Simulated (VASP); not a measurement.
# Mn (Pm-3m) in VASP: single point with LDA

Aim: the single point of Mn with LDA.

All numbers are computed with VASP 6.6.1; they aren't measurements. Logs are shortened: lines on timing, memory, paths and dates and some standing lists are left out, and cuts for length are marked.

## (1) The cell of the first run

Symmetry: Pm-3m, No. 221, cubic system. Conventional cell: a = 2.231 Å, b = 2.231 Å, c = 2.231 Å, α = 90.00°, β = 90.00°, γ = 90.00°. Mn (site symmetry m-3m) has 6 Mn at 2.23 Å within 3.0 Å.

## (2) Single point, LDA

INCAR reads:

```
PREC = Accurate
ENCUT = 520
EDIFF = 1E-6
ISMEAR = -1
SIGMA = 0.13605693000000002
LREAL = False
LASPH = True
NELM = 80
ALGO = Normal
ISIF = 2
LWAVE = False
LCHARG = False
NBANDS = 12
```

KPOINTS reads:

```
Automatic mesh
0
Gamma
  15 15 15
```

POSCAR reads:

```
Mn
1.0
    2.2313018333      0.0000000000      0.0000000000
    0.0000000000      2.2313018333      0.0000000000
    0.0000000000      0.0000000000      2.2313018333
Mn
1
Direct
    0.0000000000      0.0000000000      0.0000000000
```

Potentials or basis: VASP PAW LDA potentials, release 64 (Mn_pv).

On the command line:

```sh
cat potpaw_LDA.64/Mn_pv/POTCAR > POTCAR
mpirun -np 1 vasp_std > vasp.out
```

OUTCAR:

```text
PREC = Accurate
   ENCUT = 520
   EDIFF = 1E-6
   ISMEAR = -1
   LREAL = False
   LASPH = True
   NELM = 80
   ISIF = 2

 ion  position               nearest neighbor table
   1  0.000  0.000  0.000-

  LATTYP: Found a simple cubic cell.
 ALAT       =     2.2313018333

  Lattice vectors:

 A1 = (   2.2313018333,   0.0000000000,   0.0000000000)
 A2 = (   0.0000000000,   2.2313018333,   0.0000000000)
 A3 = (   0.0000000000,   0.0000000000,   2.2313018333)

Analysis of symmetry for initial positions (statically):
=====================================================================
 Subroutine PRICEL returns:
 Original cell was already a primitive cell.

 Routine SETGRP: Setting up the symmetry group for a
 simple cubic supercell.

 Subroutine GETGRP returns: Found 48 space group operations
 (whereof 48 operations were pure point group operations)
 out of a pool of 48 trial point group operations.

The static configuration has the point symmetry O_h .

Analysis of symmetry for dynamics (positions and initial velocities):
=====================================================================
 Subroutine PRICEL returns:
 Original cell was already a primitive cell.

 Routine SETGRP: Setting up the symmetry group for a
 simple cubic supercell.

 Subroutine GETGRP returns: Found 48 space group operations
 (whereof 48 operations were pure point group operations)
 out of a pool of 48 trial point group operations.

The dynamic configuration has the point symmetry O_h .

 Subroutine INISYM returns: Found 48 space group operations
 (whereof 48 operations are pure point group operations),
 and found     1 'primitive' translations

----------------------------------------------------------------------------------------

                                     Primitive cell

  volume of cell :      11.1090

  direct lattice vectors                    reciprocal lattice vectors
     2.231301833  0.000000000  0.000000000     0.448168860  0.000000000  0.000000000
     0.000000000  2.231301833  0.000000000     0.000000000  0.448168860  0.000000000
     0.000000000  0.000000000  2.231301833     0.000000000  0.000000000  0.448168860

  length of vectors
     2.231301833  2.231301833  2.231301833     0.448168860  0.448168860  0.448168860

  position of ions in fractional coordinates (direct lattice)
     0.000000000  0.000000000  0.000000000

  ion indices of the primitive-cell ions
   primitive index   ion index
                 1           1

----------------------------------------------------------------------------------------

 KPOINTS: Automatic mesh

Automatic generation of k-mesh.
 Grid dimensions read from file:
 generate k-points for:   15   15   15

 Generating k-lattice:

  Cartesian coordinates                     Fractional coordinates (reciprocal lattice)
     0.029877924  0.000000000  0.000000000     0.066666667  0.000000000  0.000000000
     0.000000000  0.029877924  0.000000000     0.000000000  0.066666667  0.000000000
     0.000000000  0.000000000  0.029877924     0.000000000  0.000000000  0.066666667

  Length of vectors
     0.029877924  0.029877924  0.029877924

  Shift w.r.t. Gamma in fractional coordinates (k-lattice)
     0.000000000  0.000000000  0.000000000

 Subroutine IBZKPT returns following result:
 ===========================================

 Found    120 irreducible k-points:

 Following reciprocal coordinates:
            Coordinates               Weight
  0.000000  0.000000  0.000000      1.000000
  0.066667  0.000000  0.000000      6.000000
  0.133333  0.000000  0.000000      6.000000
  0.200000  0.000000  0.000000      6.000000
  0.266667  0.000000  0.000000      6.000000
  0.333333  0.000000  0.000000      6.000000
[... 16 lines left out ...]
  0.266667  0.200000  0.000000     24.000000
  0.333333  0.200000  0.000000     24.000000
 [... further k-points ...]
   k-points           NKPTS =    120   k-points in BZ     NKDIM =    120   number of bands    NBANDS=     12
   number of dos      NEDOS =    301   number of ions     NIONS =      1
   total plane-waves  NPLWV =   5832
   dimension x,y,z NGX =    18 NGY =   18 NGZ =   18
   dimension x,y,z NGXF=    36 NGYF=   36 NGZF=   36
   ions per type =               1
   NGX,Y,Z   is equivalent  to a cutoff of  13.41, 13.41, 13.41 a.u.
   NGXF,Y,Z  is equivalent  to a cutoff of  26.82, 26.82, 26.82 a.u.
 SYSTEM =  unknown system
   PREC   = accura    normal or accurate (medium, high low for compatibility)
   ISTART =      0    job   : 0-new  1-cont  2-samecut
   ICHARG =      2    charge: 1-file 2-atom 10-const
   ISPIN  =      1    spin polarized calculation?
   LNONCOLLINEAR =      F non collinear calculations
   LSORBIT =      F    spin-orbit coupling
   LASPH  =      T    aspherical Exc in radial PAW
   ENCUT  =  520.0 eV  38.22 Ry    6.18 a.u.   4.15  4.15  4.15*2*pi/ulx,y,z
   NELM   =     80;   NELMIN=  2; NELMDL= -5     # of ELM steps
   EDIFF  = 0.1E-05   stopping-criterion for ELM
   LREAL  =      F    real-space projection
   EDIFFG = 0.1E-04   stopping-criterion for IOM
   NSW    =      0    number of steps for IOM
   IBRION =     -1    ionic relax: 0-MD 1-quasi-New 2-CG
   NFREE  =      0    steps in history (QN), initial steepest desc. (CG)
   ISIF   =      2    stress and relaxation
   ISYM   =      2    0-nonsym 1-usesym 2-fastsym
   POTIM  = 0.5000    time-step for ionic-motion
   TEBEG  =    0.0;   TEEND  =   0.0 temperature during run
   PSTRESS=    0.0 pullay stress
   NELECT =      13.0000    total number of electrons
   NUPDOWN=      -1.0000    fix difference up-down
   EMIN   =  10.00;   EMAX   =-10.00  energy-range for DOS
   EFERMI =   0.00;   METHOD = LEGACY
   ISMEAR =    -1;   SIGMA  =   0.14  broadening in eV -4-tet -1-fermi 0-gaus
   EFERMI_NEDOS =   21; number of points for ismear=-14 and -15
   IALGO  =     38    algorithm
   IMIX   =      4    mixing-type and parameters
     AMIX     =   0.40;   BMIX     =  1.00
     AMIX_MAG =   1.60;   BMIX_MAG =  1.00
  volume/ion in A,a.u.               =      11.11        74.97
  Fermi-wavevector in a.u.,A,eV,Ry     =   1.725166  3.260092 40.493641  2.976199
  Thomas-Fermi vector in A             =   2.800718
   LORBIT       =      0    0 simple, 1 ext, 2 COOP (PROOUT), +10 PAW based schemes
   GGA     = CA    functional components
   LHFCALC =     F    Hartree Fock is set to
   AEXX    =    0.0000 exact exchange contribution
   IVDW    =     0    specifies the selected vdW correction
   LEPSILON=     F    determine dielectric tensor
   LRPA    =     F    only Hartree local field effects (RPA)
 non-spin polarized calculation
  energy-cutoff  :      520.00
  volume of cell :       11.11
 maximum number of plane-waves:       308
 NGX is ok and might be reduce to    18
   NGX =  9   NGY =  9   NGZ =  9

 number of electron      12.9999998 magnetization

 Free energy of the ion-electron system (eV)
  ---------------------------------------------------
  ext. energy  EPLUGINS =         0.00000000
  ---------------------------------------------------
  free energy    TOTEN  =        -9.28165507 eV

  energy without entropy =       -9.18249948  energy(sigma->0) =       -9.23207727

 E-fermi :  10.1966     XC(G=0): -14.0362

 val. band max:       10.1934173481   @ k =   0.3333   0.2000   0.0667
 cond. band min:      10.2004535734   @ k =   0.3333   0.1333   0.0667
 fundamental gap:      0.0070362253
 Fermi energy:        10.1965892797

 k-point     1 :       0.0000    0.0000    0.0000
  band No.  band energies     occupation
      1     -37.0515      2.00000
      2     -37.0515      2.00000
      3     -37.0515      2.00000
      4       1.9512      2.00000
      5       6.1911      2.00000
      6       6.1911      2.00000
      7      12.0186      0.00000
      8      12.0186      0.00000
      9      12.0186      0.00000
     10      31.4147      0.00000
     11      31.4147      0.00000
     12      31.4147      0.00000

 k-point     2 :       0.0667    0.0000    0.0000
  band No.  band energies     occupation
      1     -37.1011      2.00000
      2     -37.0472      2.00000
      3     -37.0472      2.00000
      4       2.1055      2.00000
      5       6.2232      2.00000
      6       6.3013      2.00000
      7      11.9179      0.00001
      8      11.9179      0.00001
      9      12.0264      0.00000
     10      29.9623      0.00000
     11      31.6468      0.00000
     12      31.6468      0.00000

 k-point     3 :       0.1333    0.0000    0.0000
  band No.  band energies     occupation
      1     -37.2403      2.00000
      2     -37.0353      2.00000
      3     -37.0353      2.00000
      4       2.5511      2.00000
      5       6.3149      2.00000
      6       6.6222      2.00000
      7      11.6411      0.00005
      8      11.6411      0.00005
      9      12.0486      0.00000
     10      27.3423      0.00000
     11      32.3188      0.00000
     12      32.3188      0.00000
[... 286 lines left out ...]
 k-point    23 :       0.2667    0.2000    0.0000
  band No.  band energies     occupation
      1     -37.6261      2.00000
      2     -37.3742      2.00000
      3     -36.9644      2.00000
      4       5.0303      2.00000
      5       7.1398      2.00000
      6       8.2935      2.00000
      7      10.4489      0.27074
      8      10.9304      0.00905
      9      11.4316      0.00023
     10      23.1027      0.00000
     11      27.2069      0.00000
     12      36.2605      0.00000

 k-point    24 :       0.3333    0.2000    0.0000
  band No.  band energies     occupation
      1     -37.8364      2.00000
      2     -37.3508      2.00000
      3     -36.9452      2.00000
      4       5.6956      2.00000
      5       7.2281      2.00000
      6       8.5538      1.99999
      7      10.5736      0.11787
      8      10.8738      0.01369
      9      11.4780      0.00016
     10      20.8780      0.00000
     11      28.1367      0.00000
     12      35.7352      0.00000

 [... further k-points ...]

------------------------ aborting loop because EDIFF is reached ----------------------------------------

  FORCE on cell =-STRESS in cart. coord.  units (eV):
  Direction    XX          YY          ZZ          XY          YZ          ZX
  --------------------------------------------------------------------------------------
  -------------------------------------------------------------------------------------
  Total        0.0484756      0.0484756      0.0484756      0.0000000      0.0000000     -0.0000000
  in kB        6.9913118      6.9913118      6.9913118      0.0000000      0.0000000     -0.0000000
  external PRESSURE =       6.9913118 kB  Pullay stress =       0.0000000 kB

 VOLUME and BASIS-vectors are now :
 -----------------------------------------------------------------------------
  energy-cutoff  :      520.00
  volume of cell :       11.11
      direct lattice vectors                 reciprocal lattice vectors
     2.231301833  0.000000000  0.000000000     0.448168860  0.000000000  0.000000000
     0.000000000  2.231301833  0.000000000     0.000000000  0.448168860  0.000000000
     0.000000000  0.000000000  2.231301833     0.000000000  0.000000000  0.448168860

 POSITION                                       TOTAL-FORCE (eV/Angst)
 -----------------------------------------------------------------------------------
      0.00000      0.00000      0.00000         0.000000      0.000000      0.000000
 -----------------------------------------------------------------------------------
    total drift:                               -0.000000      0.000000      0.000000

  FREE ENERGIE OF THE ION-ELECTRON SYSTEM (eV)
  ---------------------------------------------------
  free  energy   TOTEN  =        -9.2816550696 eV

  energy  without entropy=       -9.1824994789  energy(sigma->0) =       -9.23207727
```

Run time: 9.1 s. Hardware: 1 thread of Intel Xeon Platinum 8488C (Sapphire Rapids), shared host; peak memory 0.12 GiB.

Results:

| Item | Value |
| --- | --- |
| Free energy | -9.2817 eV |
| Pressure | 0.7 GPa |

Caveat: the run has no spin polarisation.
